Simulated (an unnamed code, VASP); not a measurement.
## Al4GaRu2: VASP beside the unnamed code

File INCAR:

```
SYSTEM = Al4GaRu2
ALGO     = Fast           ! electronic algorithm
EDIFF    = 1E-7           ! SCF threshold, eV
ENCUT    = 520            ! plane-wave cutoff, eV
GGA      = PE             ! functional
ISIF     = 2              ! what is computed and relaxed
ISMEAR   = 0              ! smearing method
LASPH    = .TRUE.         ! aspherical terms in the spheres
LCHARG   = .FALSE.        ! write CHGCAR
LREAL    = .FALSE.        ! projectors in reciprocal space
LWAVE    = .FALSE.        ! write WAVECAR
NBANDS   = 36             ! bands
NELM     = 60             ! most SCF steps
PREC     = Accurate       ! precision mode
SIGMA    = 0.2            ! smearing width, eV
```

Contents of KPOINTS:

```
k-points
0
G
  6 4 4
  0 0 0
```

Contents of POSCAR:

```
Al4GaRu2
1.0
   -0.2268820457      0.0000000000      4.3766094930
    3.3697595134     -3.7655362515     -0.0049414449
    3.3697595134      3.7655362515     -0.0049414449
Al Ga Ru
4 1 2
Direct
    0.2560838253      0.3446566195      0.9746584130
    0.7439161747      0.6553433805      0.0253415870
    0.7439161747      0.0253415870      0.6553433805
    0.2560838253      0.9746584130      0.3446566195
    0.0000000000      0.5000000000      0.5000000000
    0.2423383515      0.8373383516      0.8373383516
    0.7576616485      0.1626616484      0.1626616484
```

Input for the unnamed code:

```yaml
crystal:
  lattice:
    - [-0.2268820457, 0.0, 4.376609493]
    - [3.3697595134, -3.7655362515, -0.0049414449]
    - [3.3697595134, 3.7655362515, -0.0049414449]
  atoms:
    - { symbol: Al, position: [0.2560838253, 0.3446566195, 0.974658413] }
    - { symbol: Al, position: [0.7439161747, 0.6553433805, 0.025341587] }
    - { symbol: Al, position: [0.7439161747, 0.025341587, 0.6553433805] }
    - { symbol: Al, position: [0.2560838253, 0.974658413, 0.3446566195] }
    - { symbol: Ga, position: [0.0, 0.5, 0.5] }
    - { symbol: Ru, position: [0.2423383515, 0.8373383516, 0.8373383516] }
    - { symbol: Ru, position: [0.7576616485, 0.1626616484, 0.1626616484] }
basis:
  ecutwfc: 420
kpoints:
  mp_grid: { grid: [6, 4, 4] }
hamiltonian:
  xc: pbe
scf:
  occupations: { method: gaussian, width: 0.2 }
  lower_state_search: "off"
output:
  forces: true
  stress: true
  eigenvalues: true
```

Alike in both runs: task single point; functional PBE; k mesh 6 × 4 × 4; occupations gaussian, width 0.2 eV; no spin polarisation.

|  | VASP | unnamed code |
| --- | --- | --- |
| version | VASP 6.6.1 | unnamed code |
| potentials or method | VASP PAW PBE potentials, release 64 (Al, Ga_d, Ru_pv) | scalar-relativistic, plane waves, PAW |
| plane-wave cutoff (eV) | 520 | 420 |
| valence electrons in the cell | 53 | 57 |

The unnamed code gave:

```
gap on the k mesh at the Fermi level (eV)                     : none
pressure (GPa)                                                : 0.0
traceless stress, the component that is largest in VASP (GPa) : 0.26
rms of the force components (eV/Å)                            : 0.018
```

What did VASP give for the same quantities?

gap on the k mesh at the Fermi level (eV): none; pressure (GPa): 0.0; traceless stress, the component that is largest in VASP (GPa): 0.24; rms of the force components (eV/Å): 0.022.

Atom by atom the forces differ by 0.006 eV/Å (rms over components). A gap of «none» marks a metal or a gap that the smearing closes. VASP's potentials hold 53 valence electrons a cell and the unnamed code's 57, so a difference there can come from the potentials and not from the codes.

How long it took:

|  | VASP | unnamed code |
| --- | --- | --- |
| wall time | not given | 9.3 s |
| run on | 1 core | 1 thread |
| processor | virtual AMD Turin | Arm Neoverse V1 |
| launch command | `mpirun -np 1 vasp_std > vasp.out` | `dft run input.yaml --threads 1 --pin off --max-ram 2560MiB --backend cpu --events-out ev --progress --plain --runs-dir out` |

Each time is that of a single run on a shared host, so it is rough. A time includes anything else that the run computed. The unnamed code was a development build. These times show the scale of the cost.
